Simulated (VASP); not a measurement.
# Te (P3_221) in VASP: relaxation of shape and atoms at fixed volume with PBE+D3(BJ)

Aim: the relaxation of shape and atoms at fixed volume of Te with PBE+D3(BJ).

All numbers are computed with VASP 6.6.1; they aren't measurements. Logs are shortened: lines on timing, memory, paths and dates and some standing lists are left out, and cuts for length are marked.

## (1) The cell of the first run

It takes space group P3_221 (No. 154, trigonal). Conventional cell: a = 4.501 Å, b = 4.501 Å, c = 6.042 Å, α = 90.00°, β = 90.00°, γ = 120.00°. Within 3.9 Å of Te (site symmetry 2) lie 6 Te at 2.94 to 3.50 Å.

## (2) Relaxation of shape and atoms at fixed volume, PBE+D3(BJ) (35.33 Å³/atom)

INCAR reads:

```
SYSTEM = Te
  ALGO = Normal
  EDIFF = 1E-7
  EDIFFG = -0.01
  ENCUT = 600
  GGA = PE
  IBRION = 2
  ISIF = 4
  ISMEAR = 0
  IVDW = 12
  LASPH = .True.
  LCHARG = .False.
  LREAL = .False.
  LWAVE = .False.
  NELM = 100
  NSW = 50
  PREC = Accurate
  SIGMA = 0.1
```

KPOINTS reads:

```
k-points
0
Gamma
  12 12 8
  0 0 0
```

POSCAR reads:

```
Te
1.0
    4.5005940417      0.0000000000      0.0000000000
   -2.2502970209      3.8976287722      0.0000000000
    0.0000000000      0.0000000000      6.0419504452
Te
3
Direct
    0.2740546255      0.0000000000      0.1666666667
    0.0000000000      0.2740546255      0.8333333333
    0.7259453745      0.7259453745      0.5000000000
```

Potentials or basis: VASP PAW PBE potentials, release 64 (Te).

Launch:

```bash
> cat potpaw_PBE.64/Te/POTCAR > POTCAR
> mpirun -np 1 vasp_std > vasp.out
```

OUTCAR:

```text
SYSTEM = Te
   EDIFF = 1E-7
   EDIFFG = -0.01
   ENCUT = 600
   GGA = PE
   IBRION = 2
   ISIF = 4
   ISMEAR = 0
   IVDW = 12
   LASPH = .True.
   LREAL = .False.
   NELM = 100
   NSW = 50
   PREC = Accurate
 IVDW          = 12

 ion  position               nearest neighbor table
   1  0.274  0.000  0.167-   3 2.94   2 2.94   3 3.50   3 3.50   2 3.50   2 3.50
   2  0.000  0.274  0.833-   3 2.94   1 2.94   3 3.50   3 3.50   1 3.50   1 3.50
   3  0.726  0.726  0.500-   2 2.94   1 2.94   1 3.50   2 3.50   2 3.50   1 3.50

  LATTYP: Found a hexagonal cell.
 ALAT       =     4.5005940417
 C/A-ratio  =     1.3424784349

  Lattice vectors:

 A1 = (   4.5005940417,   0.0000000000,   0.0000000000)
 A2 = (  -2.2502970209,   3.8976287722,   0.0000000000)
 A3 = (   0.0000000000,   0.0000000000,   6.0419504452)

Analysis of symmetry for initial positions (statically):
=====================================================================
 Subroutine PRICEL returns:
 Original cell was already a primitive cell.

 Routine SETGRP: Setting up the symmetry group for a
 hexagonal supercell.

 Subroutine GETGRP returns: Found  6 space group operations
 (whereof  2 operations were pure point group operations)
 out of a pool of 24 trial point group operations.

The static configuration has the point symmetry C_2 .
 The point group associated with its full space group is D_3 .

Analysis of symmetry for dynamics (positions and initial velocities):
=====================================================================
 Subroutine PRICEL returns:
 Original cell was already a primitive cell.

 Routine SETGRP: Setting up the symmetry group for a
 hexagonal supercell.

 Subroutine GETGRP returns: Found  6 space group operations
 (whereof  2 operations were pure point group operations)
 out of a pool of 24 trial point group operations.

The dynamic configuration has the point symmetry C_2 .
 The point group associated with its full space group is D_3 .

 Subroutine INISYM returns: Found  6 space group operations
 (whereof  2 operations are pure point group operations),
 and found     1 'primitive' translations

----------------------------------------------------------------------------------------

                                     Primitive cell

  volume of cell :     105.9857

  direct lattice vectors                    reciprocal lattice vectors
     4.500594042  0.000000000  0.000000000     0.222192891  0.128283125  0.000000000
    -2.250297021  3.897628772  0.000000000     0.000000000  0.256566251  0.000000000
     0.000000000  0.000000000  6.041950445     0.000000000  0.000000000  0.165509467

  length of vectors
     4.500594042  4.500594042  6.041950445     0.256566251  0.256566251  0.165509467

  position of ions in fractional coordinates (direct lattice)
[... 80 lines left out ...]
   NELM   =    100;   NELMIN=  2; NELMDL= -5     # of ELM steps
   EDIFF  = 0.1E-06   stopping-criterion for ELM
   LREAL  =      F    real-space projection
   EDIFFG = -.1E-01   stopping-criterion for IOM
   NSW    =     50    number of steps for IOM
   IBRION =      2    ionic relax: 0-MD 1-quasi-New 2-CG
   NFREE  =      1    steps in history (QN), initial steepest desc. (CG)
   ISIF   =      4    stress and relaxation
   ISYM   =      2    0-nonsym 1-usesym 2-fastsym
   POTIM  = 0.5000    time-step for ionic-motion
   TEBEG  =    0.0;   TEEND  =   0.0 temperature during run
   PSTRESS=    0.0 pullay stress
   NELECT =      18.0000    total number of electrons
   NUPDOWN=      -1.0000    fix difference up-down
   EMIN   =  10.00;   EMAX   =-10.00  energy-range for DOS
   EFERMI =   0.00;   METHOD = LEGACY
   ISMEAR =     0;   SIGMA  =   0.10  broadening in eV -4-tet -1-fermi 0-gaus
   EFERMI_NEDOS =   21; number of points for ismear=-14 and -15
   IALGO  =     38    algorithm
   IMIX   =      4    mixing-type and parameters
     AMIX     =   0.40;   BMIX     =  1.00
     AMIX_MAG =   1.60;   BMIX_MAG =  1.00
  volume/ion in A,a.u.               =      35.33       238.41
  Fermi-wavevector in a.u.,A,eV,Ry     =   0.906602  1.713229 11.182990  0.821927
  Thomas-Fermi vector in A             =   2.030309
   LORBIT       =      0    0 simple, 1 ext, 2 COOP (PROOUT), +10 PAW based schemes
   GGA     = PE    functional components
   LHFCALC =     F    Hartree Fock is set to
   AEXX    =    0.0000 exact exchange contribution
   IVDW    =    12    specifies the selected vdW correction
   LEPSILON=     F    determine dielectric tensor
   LRPA    =     F    only Hartree local field effects (RPA)
 conjugate gradient relaxation of ions
 non-spin polarized calculation
 Gauss-broadening in eV      SIGMA  =   0.10
  energy-cutoff  :      600.00
  volume of cell :      105.99
 maximum number of plane-waves:      3571
   NGX = 17   NGY = 17   NGZ = 25

--------------------------------------- Ionic step        1  -------------------------------------------

 number of electron      18.0000001 magnetization

 Free energy of the ion-electron system (eV)
  ---------------------------------------------------
  ext. energy  EPLUGINS =         0.00000000
  ---------------------------------------------------
  free energy    TOTEN  =        -9.42091106 eV

  energy without entropy =       -9.42072751  energy(sigma->0) =       -9.42081928

------------------------ aborting loop because EDIFF is reached ----------------------------------------

 Edisp (eV)   -1.23634

 E8    (eV) :    -0.5673
[... 237 lines left out ...]
--------------------------------------- Ionic step        7  -------------------------------------------

 number of electron      17.9999999 magnetization

 Free energy of the ion-electron system (eV)
  ---------------------------------------------------
  ext. energy  EPLUGINS =         0.00000000
  ---------------------------------------------------
  free energy    TOTEN  =        -9.43167151 eV

  energy without entropy =       -9.43158841  energy(sigma->0) =       -9.43162996

 E-fermi :   5.5644     XC(G=0):  -8.8913

 val. band max:        5.4369520707   @ k =   0.3333   0.3333   0.5000
 cond. band min:       5.6633591610   @ k =   0.3333   0.3333   0.5000
 fundamental gap:      0.2264070903
 Fermi energy:         5.5644008004

 k-point     1 :       0.0000    0.0000    0.0000
  band No.  band energies     occupation
      1      -7.8896      2.00000
      2      -4.7432      2.00000
      3      -4.7432      2.00000
      4       2.4806      2.00000
      5       2.7320      2.00000
      6       2.7320      2.00000
      7       3.8461      2.00000
      8       3.8461      2.00000
      9       4.6648      2.00000
     10       6.4411      0.00000
     11       6.4411      0.00000
     12       6.9916      0.00000
     13      10.5042      0.00000
[... 354 lines left out ...]
  band No.  band energies     occupation
      1      -7.6661      2.00000
      2      -5.3449      2.00000
      3      -4.2041      2.00000
      4       1.5802      2.00000
      5       2.2558      2.00000
      6       2.5073      2.00000
      7       3.9746      2.00000
      8       4.1895      2.00000
      9       4.4167      2.00000
     10       6.5212      0.00000
     11       6.6649      0.00000
     12       7.0488      0.00000
     13      10.2177      0.00000

 [... further k-points ...]

------------------------ aborting loop because EDIFF is reached ----------------------------------------

 Edisp (eV)   -1.23557

 E8    (eV) :    -0.5669
[... 26 lines left out ...]
  FREE ENERGIE OF THE ION-ELECTRON SYSTEM (eV)
  ---------------------------------------------------
  free  energy   TOTEN  =       -10.6672443005 eV

  energy  without entropy=      -10.6671611988  energy(sigma->0) =      -10.66720275

 reached required accuracy - stopping structural energy minimisation
```

OSZICAR:

```text
N       E                     dE             d eps       ncg     rms          rms(c)
DAV:   1     0.836552621639E+02    0.83655E+02   -0.71353E+03  3406   0.124E+03
DAV:   2    -0.353154602951E+01   -0.87187E+02   -0.84114E+02  4655   0.159E+02
DAV:   3    -0.932325127513E+01   -0.57917E+01   -0.57474E+01  4166   0.473E+01
[... 58 lines left out ...]
DAV:   3    -0.943167072464E+01    0.98695E-05   -0.20121E-05  3891   0.306E-02    0.974E-03
DAV:   4    -0.943167121224E+01   -0.48760E-06   -0.52405E-06  3911   0.141E-02    0.333E-03
DAV:   5    -0.943167133244E+01   -0.12020E-06   -0.25275E-07  3318   0.335E-03    0.320E-03
DAV:   6    -0.943167149966E+01   -0.16722E-06   -0.68871E-08  1823   0.212E-03    0.626E-04
DAV:   7    -0.943167151020E+01   -0.10542E-07   -0.22121E-08  1748   0.110E-03
   7 F= -.10667244E+02 E0= -.10667203E+02  d E =-.214279E-03
```

Wall time 6.8 min (1 thread of Intel Xeon Platinum 8488C (Sapphire Rapids), shared host); peak memory 0.38 GiB.

Results:

| Property | Result |
| --- | --- |
| Free energy | -10.6672 eV |
| Energy gained by relaxing | 3.3 meV/atom |
| Ionic steps | 7 |
| Pressure after relaxing | -2.2 GPa |
| Band gap on the k mesh | 0.23 eV |
| Dispersion energy per atom | -0.412 eV |

Forces in eV/Å, atoms in the order of the input:
```
Te  -0.003  0.000  0.000
Te   0.001 -0.002  0.000
Te   0.001  0.002  0.000
```

The path:
```tsv
step	energy change (eV)	largest force (eV/Å)	pressure (GPa)	volume (Å³)
1	0.0000	0.1508	-3.06	105.99
2	-0.0046	0.1170	-2.84	105.99
3	-0.0097	0.0326	-2.31	105.99
4	-0.0098	0.0158	-2.21	105.99
5	-0.0098	0.0190	-2.23	105.99
6	-0.0099	0.0121	-2.22	105.99
7	-0.0100	0.0029	-2.20	105.99
```

Final structure:
```cif
data_structure
_symmetry_space_group_name_H-M 'P 1'
_symmetry_Int_Tables_number 1
_cell_length_a 4.5319
_cell_length_b 4.5319
_cell_length_c 5.9588
_cell_angle_alpha 90.000
_cell_angle_beta 90.000
_cell_angle_gamma 120.000
_cell_volume 105.99
loop_
_atom_site_label
_atom_site_type_symbol
_atom_site_fract_x
_atom_site_fract_y
_atom_site_fract_z
_atom_site_occupancy
Te1 Te 0.26768 0.00000 0.16667 1
Te2 Te 0.00000 0.26768 0.83333 1
Te3 Te 0.73232 0.73232 0.50000 1
```

Caveat: spin-orbit coupling is left out, which moves the levels of the heavy elements. A k mesh can miss the band edges.
